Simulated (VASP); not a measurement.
# YAl7N8 (Cm) in VASP: single point with r2SCAN

Aim: the single point of YAl7N8 with r2SCAN.

All numbers are computed with VASP 6.6.1; they aren't measurements. Logs are shortened: lines on timing, memory, paths and dates and some standing lists are left out, and cuts for length are marked.

## (1) The cell of the first run

It takes space group Cm (No. 8, monoclinic). The conventional cell has a = 10.181 Å, b = 6.377 Å, c = 7.504 Å, α = 90.00°, β = 132.21°, γ = 90.00°. Y (site symmetry m) has 3 N at 1.84 to 1.85 Å within 2.4 Å. Within 2.4 Å of Al (site symmetry 1) lie 3 N at 1.84 to 1.85 Å. Within 2.4 Å of Al (site symmetry m) lie 3 N at 1.84 to 1.85 Å. Within 2.4 Å of Al (site symmetry 1) lie 3 N at 1.84 to 1.85 Å. Al (site symmetry m) has 3 N at 1.84 to 1.85 Å within 2.4 Å. Al (site symmetry m) has 3 N at 1.84 to 1.85 Å within 2.4 Å. N (site symmetry m) has 3 Al at 1.84 to 1.85 Å within 2.4 Å. N (site symmetry m) has 3 Al at 1.84 to 1.85 Å within 2.4 Å.

## (2) Single point, r2SCAN (atoms moved along the polar distortion)

File POSCAR:

```
YAl7N8
1.0
    3.1883201810     -0.0222436504      5.0903733514
    3.1883201810      0.0222436504     -5.0903733514
   -3.1883201810      5.5578823779     -0.0242338813
Y Al N
1 7 8
Direct
    0.1371666700      0.1961666700      0.3333333300
    0.1371666700      0.1961666700      0.8333333300
    0.6371666700      0.6961666700      0.3333333300
    0.6371666700      0.6961666700      0.8333333300
    0.0538333300      0.6128333300      0.1666666700
    0.5538333300      0.1128333300      0.1666666700
    0.0538333300      0.6128333300      0.6666666700
    0.5538333300      0.1128333300      0.6666666700
    0.3871666700      0.9461666700      0.3333333300
    0.8871666700      0.4461666700      0.3333333300
    0.3871666700      0.9461666700      0.8333333300
    0.8871666700      0.4461666700      0.8333333300
    0.3038333300      0.3628333300      0.1666666700
    0.3038333300      0.3628333300      0.6666666700
    0.8038333300      0.8628333300      0.1666666700
    0.8038333300      0.8628333300      0.6666666700
```

File INCAR.step1:

```
PREC = Accurate
ENCUT = 520
ISMEAR = 0
SIGMA = 0.01
LREAL = Auto
LASPH = T
NELM = 100
NBANDS = 50
GGA = PE
ALGO = Normal
EDIFF = 1E-4
LWAVE = T
LCHARG = F
```

File INCAR.step2:

```
PREC = Accurate
ENCUT = 520
EDIFF = 1E-6
ISMEAR = 0
SIGMA = 0.01
LREAL = Auto
LASPH = T
NELM = 100
ALGO = Normal
ISIF = 2
LWAVE = F
LCHARG = F
METAGGA = R2SCAN
LMIXTAU = T
NBANDS = 50
ISTART = 1
```

File KPOINTS:

```
regular mesh
0
Gamma
  6 6 6
```

Potentials or basis: VASP PAW PBE potentials, release 64 (Y_sv, Al, N).

Started as:

```bash
$ cat potpaw_PBE.64/Y_sv/POTCAR potpaw_PBE.64/Al/POTCAR potpaw_PBE.64/N/POTCAR > POTCAR
$ cp INCAR.step1 INCAR
$ mpirun -np 1 vasp_std > vasp.out
$ cp INCAR.step2 INCAR
$ mpirun -np 1 vasp_std > vasp.out
```

OUTCAR:

```text
PREC = Accurate
   ENCUT = 520
   EDIFF = 1E-6
   ISMEAR = 0
   LREAL = Auto
   LASPH = T
   NELM = 100
   ISIF = 2
   METAGGA = R2SCAN
   ISTART = 1

 ion  position               nearest neighbor table
   1  0.137  0.196  0.333-  13 1.84  15 1.84  14 1.85  10 2.55   9 2.55   8 3.13   5 3.14   6 3.14
                             6 3.15   5 3.15   7 3.16   3 3.19   3 3.19   4 3.20   2 3.20   2 3.20
   2  0.137  0.196  0.833-  14 1.84  16 1.84  13 1.85  12 2.55  11 2.55   6 3.13   7 3.14   8 3.14
                             8 3.15   7 3.15   5 3.16   4 3.19   4 3.19   1 3.20   3 3.20   1 3.20
   3  0.637  0.696  0.333-  15 1.84  13 1.84  16 1.85  10 2.55   9 2.55   7 3.13   6 3.14   5 3.14
                             5 3.15   6 3.15   8 3.16   1 3.19   1 3.19   4 3.20   2 3.20   4 3.20
   4  0.637  0.696  0.833-  16 1.84  14 1.84  15 1.85  12 2.55  11 2.55   5 3.13   8 3.14   7 3.14
                             7 3.15   8 3.15   6 3.16   2 3.19   2 3.19   3 3.20   1 3.20   3 3.20
   5  0.054  0.613  0.167-  10 1.84   9 1.84  12 1.85  13 2.55  15 2.55   4 3.13   1 3.14   3 3.14
                             3 3.15   1 3.15   2 3.16   6 3.19   6 3.19   7 3.20   7 3.20   8 3.20
   6  0.554  0.113  0.167-   9 1.84  10 1.84  11 1.85  13 2.55  15 2.55   2 3.13   3 3.14   1 3.14
                             1 3.15   3 3.15   4 3.16   5 3.19   5 3.19   7 3.20   8 3.20   8 3.20
   7  0.054  0.613  0.667-  12 1.84  11 1.84  10 1.85  14 2.55  16 2.55   3 3.13   2 3.14   4 3.14
                             4 3.15   2 3.15   1 3.16   8 3.19   8 3.19   6 3.20   5 3.20   5 3.20
   8  0.554  0.113  0.667-  11 1.84  12 1.84   9 1.85  14 2.55  16 2.55   1 3.13   4 3.14   2 3.14
                             2 3.15   4 3.15   3 3.16   7 3.19   7 3.19   6 3.20   6 3.20   5 3.20
   9  0.387  0.946  0.333-   6 1.84   5 1.84   8 1.85   3 2.55   1 2.55
  10  0.887  0.446  0.333-   5 1.84   6 1.84   7 1.85   3 2.55   1 2.55
  11  0.387  0.946  0.833-   8 1.84   7 1.84   6 1.85   4 2.55   2 2.55
  12  0.887  0.446  0.833-   7 1.84   8 1.84   5 1.85   4 2.55   2 2.55
  13  0.304  0.363  0.167-   1 1.84   3 1.84   2 1.85   5 2.55   6 2.55
  14  0.304  0.363  0.667-   2 1.84   4 1.84   1 1.85   7 2.55   8 2.55
  15  0.804  0.863  0.167-   3 1.84   1 1.84   4 1.85   5 2.55   6 2.55
  16  0.804  0.863  0.667-   4 1.84   2 1.84   3 1.85   7 2.55   8 2.55

  LATTYP: Found a base centered monoclinic cell.
 ALAT       =    10.1808439015
 B/A-ratio  =     0.6263371115
 C/A-ratio  =     0.7370643065
 COS(beta)  =    -0.6719009262

  Lattice vectors:

 A1 = (   3.1883201810,   0.0222436504,  -5.0903733514)
 A2 = (  -3.1883201810,   0.0222436504,  -5.0903733514)
 A3 = (   0.0000000000,   5.5356387275,   5.0661394701)

Analysis of symmetry for initial positions (statically):
=====================================================================
 Subroutine PRICEL returns:
 Original cell was already a primitive cell.

 Routine SETGRP: Setting up the symmetry group for a
 base centered monoclinic supercell.

 Subroutine GETGRP returns: Found  2 space group operations
 (whereof  2 operations were pure point group operations)
 out of a pool of  4 trial point group operations.

The static configuration has the point symmetry C_1h.

Analysis of symmetry for dynamics (positions and initial velocities):
=====================================================================
 Subroutine PRICEL returns:
 Original cell was already a primitive cell.

 Routine SETGRP: Setting up the symmetry group for a
 base centered monoclinic supercell.

 Subroutine GETGRP returns: Found  2 space group operations
 (whereof  2 operations were pure point group operations)
 out of a pool of  4 trial point group operations.

The dynamic configuration has the point symmetry C_1h.

 Subroutine INISYM returns: Found  2 space group operations
 (whereof  2 operations are pure point group operations),
 and found     1 'primitive' translations

----------------------------------------------------------------------------------------

                                     Primitive cell

  volume of cell :     180.4025

  direct lattice vectors                    reciprocal lattice vectors
     3.188320181 -0.022243650  5.090373351     0.156822393  0.090392330  0.098619614
     3.188320181  0.022243650 -5.090373351     0.156822393  0.089535741 -0.097833374
    -3.188320181  5.557882378 -0.024233881     0.000000000  0.179928071  0.000786240

  length of vectors
     6.006478270  6.006478270  6.407497904     0.206130697  0.205380819  0.179929789

  position of ions in fractional coordinates (direct lattice)
     0.137166670  0.196166670  0.333333330
     0.137166670  0.196166670  0.833333330
     0.637166670  0.696166670  0.333333330
     0.637166670  0.696166670  0.833333330
     0.053833330  0.612833330  0.166666670
     0.553833330  0.112833330  0.166666670
[... 8 lines left out ...]
     0.803833330  0.862833330  0.166666670
     0.803833330  0.862833330  0.666666670

  ion indices of the primitive-cell ions
   primitive index   ion index
                 1           1
                 2           2
                 3           3
                 4           4
                 5           5
                 6           6
[... 8 lines left out ...]
                15          15
                16          16

----------------------------------------------------------------------------------------

 KPOINTS: regular mesh

Automatic generation of k-mesh.
 Grid dimensions read from file:
 generate k-points for:    6    6    6

 Generating k-lattice:

  Cartesian coordinates                     Fractional coordinates (reciprocal lattice)
     0.026137065  0.015065388  0.016436602     0.166666667  0.000000000  0.000000000
     0.026137065  0.014922624 -0.016305562     0.000000000  0.166666667 -0.000000000
     0.000000000  0.029988012  0.000131040    -0.000000000  0.000000000  0.166666667

  Length of vectors
     0.034355116  0.034230137  0.029988298

  Shift w.r.t. Gamma in fractional coordinates (k-lattice)
     0.000000000  0.000000000  0.000000000

 Subroutine IBZKPT returns following result:
 ===========================================

 Found     68 irreducible k-points:

 Following reciprocal coordinates:
            Coordinates               Weight
  0.000000  0.000000  0.000000      1.000000
  0.166667 -0.000000  0.000000      4.000000
  0.333333  0.000000 -0.000000      4.000000
  0.500000  0.000000 -0.000000      2.000000
 -0.000000  0.166667  0.000000      4.000000
  0.166667  0.166667 -0.000000      4.000000
[... 16 lines left out ...]
  0.333333  0.000000  0.166667      4.000000
  0.500000  0.000000  0.166667      4.000000
 [... further k-points ...]
   k-points           NKPTS =     68   k-points in BZ     NKDIM =     68   number of bands    NBANDS=     50
   number of dos      NEDOS =    301   number of ions     NIONS =     16
   total plane-waves  NPLWV = 110592
   dimension x,y,z NGX =    48 NGY =   48 NGZ =   48
   dimension x,y,z NGXF=    96 NGYF=   96 NGZF=   96
   ions per type =               1   7   8
   NGX,Y,Z   is equivalent  to a cutoff of  13.29, 13.29, 12.45 a.u.
   NGXF,Y,Z  is equivalent  to a cutoff of  26.57, 26.57, 24.91 a.u.
 SYSTEM =  unknown system
   PREC   = accura    normal or accurate (medium, high low for compatibility)
   ISTART =      1    job   : 0-new  1-cont  2-samecut
   ICHARG =      0    charge: 1-file 2-atom 10-const
   ISPIN  =      1    spin polarized calculation?
   LNONCOLLINEAR =      F non collinear calculations
   LSORBIT =      F    spin-orbit coupling
   LASPH  =      T    aspherical Exc in radial PAW
   ENCUT  =  520.0 eV  38.22 Ry    6.18 a.u.  11.17 11.17 11.91*2*pi/ulx,y,z
   NELM   =    100;   NELMIN=  2; NELMDL=  0     # of ELM steps
   EDIFF  = 0.1E-05   stopping-criterion for ELM
   LREAL  =      T    real-space projection
   EDIFFG = 0.1E-04   stopping-criterion for IOM
   NSW    =      0    number of steps for IOM
   IBRION =     -1    ionic relax: 0-MD 1-quasi-New 2-CG
   NFREE  =      0    steps in history (QN), initial steepest desc. (CG)
   ISIF   =      2    stress and relaxation
   ISYM   =      2    0-nonsym 1-usesym 2-fastsym
   POTIM  = 0.5000    time-step for ionic-motion
   TEBEG  =    0.0;   TEEND  =   0.0 temperature during run
   PSTRESS=    0.0 pullay stress
   NELECT =      72.0000    total number of electrons
   NUPDOWN=      -1.0000    fix difference up-down
   EMIN   =  10.00;   EMAX   =-10.00  energy-range for DOS
   EFERMI =   0.00;   METHOD = LEGACY
   ISMEAR =     0;   SIGMA  =   0.01  broadening in eV -4-tet -1-fermi 0-gaus
   EFERMI_NEDOS =   21; number of points for ismear=-14 and -15
   IALGO  =     38    algorithm
   IMIX   =      4    mixing-type and parameters
     AMIX     =   0.40;   BMIX     =  1.00
     AMIX_MAG =   1.60;   BMIX_MAG =  1.00
  volume/ion in A,a.u.               =      11.28        76.09
  Fermi-wavevector in a.u.,A,eV,Ry     =   1.205327  2.277737 19.766714  1.452813
  Thomas-Fermi vector in A             =   2.341026
   LORBIT       =      0    0 simple, 1 ext, 2 COOP (PROOUT), +10 PAW based schemes
   METAGGA = R2SCAN    functional components
   LHFCALC =     F    Hartree Fock is set to
   AEXX    =    0.0000 exact exchange contribution
   IVDW    =     0    specifies the selected vdW correction
   LEPSILON=     F    determine dielectric tensor
   LRPA    =     F    only Hartree local field effects (RPA)
 non-spin polarized calculation
 Gauss-broadening in eV      SIGMA  =   0.01
  energy-cutoff  :      520.00
  volume of cell :      180.40
 maximum number of plane-waves:      4886
 NGX is ok and might be reduce to    48

 number of electron      72.0000005 magnetization

 Free energy of the ion-electron system (eV)
  ---------------------------------------------------
  ext. energy  EPLUGINS =         0.00000000
  ---------------------------------------------------
  free energy    TOTEN  =      -158.49063192 eV

  energy without entropy =     -158.49063192  energy(sigma->0) =     -158.49063192

 E-fermi :   6.3483     XC(G=0): -11.3127

 val. band max:        6.1967053485   @ k =   0.0000   0.0000   0.0000
 cond. band min:       8.8763995202   @ k =   0.0000   0.0000   0.0000
 fundamental gap:      2.6796941718
 Fermi energy:         6.3482751064

 k-point     1 :       0.0000    0.0000    0.0000
  band No.  band energies     occupation
      1     -33.6261      2.00000
      2     -14.9717      2.00000
      3     -14.9294      2.00000
      4     -13.3901      2.00000
      5     -10.3270      2.00000
      6      -8.8833      2.00000
[... 40 lines left out ...]
     47      13.7166      0.00000
     48      14.3552      0.00000

 k-point     2 :       0.1667   -0.0000    0.0000
  band No.  band energies     occupation
      1     -33.6261      2.00000
      2     -14.9779      2.00000
      3     -14.9316      2.00000
      4     -13.3953      2.00000
      5     -10.2068      2.00000
      6      -8.8915      2.00000
[... 40 lines left out ...]
     47      14.1006      0.00000
     48      14.1694      0.00000

 k-point     3 :       0.3333    0.0000   -0.0000
  band No.  band energies     occupation
      1     -33.6260      2.00000
      2     -14.9908      2.00000
      3     -14.9354      2.00000
      4     -13.4053      2.00000
      5      -9.8837      2.00000
      6      -9.0214      2.00000
[... 1060 lines left out ...]
     47      13.6398      0.00000
     48      14.2100      0.00000

 k-point    24 :       0.5000    0.0000    0.1667
  band No.  band energies     occupation
      1     -33.6259      2.00000
      2     -14.9967      2.00000
      3     -14.9377      2.00000
      4     -13.4101      2.00000
      5      -9.5806      2.00000
      6      -9.2240      2.00000
[... 40 lines left out ...]
     47      13.7219      0.00000
     48      14.1980      0.00000

 [... further k-points ...]

 [bands above 48 left out]

------------------------ aborting loop because EDIFF is reached ----------------------------------------

  FORCE on cell =-STRESS in cart. coord.  units (eV):
  Direction    XX          YY          ZZ          XY          YZ          ZX
  --------------------------------------------------------------------------------------
  -------------------------------------------------------------------------------------
  Total       29.2180891     26.1722121    -12.7843419      0.0000000      1.0197924     -0.0000000
  in kB      259.4894791    232.4386672   -113.5393288      0.0000000      9.0569029     -0.0000000
  external PRESSURE =     126.1296058 kB  Pullay stress =       0.0000000 kB

 VOLUME and BASIS-vectors are now :
 -----------------------------------------------------------------------------
  energy-cutoff  :      520.00
  volume of cell :      180.40
      direct lattice vectors                 reciprocal lattice vectors
     3.188320181 -0.022243650  5.090373351     0.156822393  0.090392330  0.098619614
     3.188320181  0.022243650 -5.090373351     0.156822393  0.089535741 -0.097833374
    -3.188320181  5.557882378 -0.024233881     0.000000000  0.179928071  0.000786240

 POSITION                                       TOTAL-FORCE (eV/Angst)
 -----------------------------------------------------------------------------------
      0.00000      1.85394     -0.30841        -0.000000      0.446168     -0.002733
     -1.59416      4.63288     -0.32053         0.776900      0.495828     -0.002765
      3.18832      1.85394     -0.30841         0.000000     -0.757388      0.002294
      1.59416      4.63288     -0.32053        -0.776900      0.495828     -0.002765
      1.59416      0.93875     -2.84956         0.007954     -0.383786     -0.014112
      1.59416      0.91650      2.24082        -0.007954     -0.383786     -0.014112
[... 8 lines left out ...]
      4.78248      0.92763     -0.30437        -8.600677     -5.107867      0.024281
      3.18832      3.70657     -0.31649        -0.000000     -0.139499     -0.000453
 -----------------------------------------------------------------------------------
    total drift:                               -0.000031      0.012767     -0.026885

  FREE ENERGIE OF THE ION-ELECTRON SYSTEM (eV)
  ---------------------------------------------------
  free  energy   TOTEN  =      -158.4906319236 eV

  energy  without entropy=     -158.4906319236  energy(sigma->0) =     -158.49063192
```

It took 29 min on 1 thread of Intel Xeon 6975P-C (Granite Rapids), shared host; peak memory 0.61 GiB.

What came out:

```
Free energy            : -158.4906 eV
Pressure               : 12.6 GPa
Largest force          : 10.003 eV/Å
Band gap on the k mesh : 2.68 eV
```

Forces in eV/Å, atoms in the order of the input:
```
Y    0.000  0.446 -0.003
Al   0.777  0.496 -0.003
Al   0.000 -0.757  0.002
Al  -0.777  0.496 -0.003
Al   0.008 -0.384 -0.014
Al  -0.008 -0.384 -0.014
Al   0.000  0.188 -0.078
Al   0.000  0.205  0.103
N    0.000  0.141  0.291
N    0.000  0.151 -0.288
N    0.002  0.058  0.001
N   -0.002  0.058  0.001
N    8.601 -5.108  0.024
N    0.000  9.642 -0.042
N   -8.601 -5.108  0.024
N    0.000 -0.139  0.000
```

Stress tensor (GPa, compression positive):
```
 25.95   0.00   0.00
  0.00  23.24   0.91
  0.00   0.91 -11.35
```

Caveat: the cell differs from its parent crystal (atoms moved along the polar distortion); the stress differs along the axes, from -11 to 26 GPa; the PAW data sets were made with another functional, which shifts forces and pressure a little. A k mesh can miss the band edges.
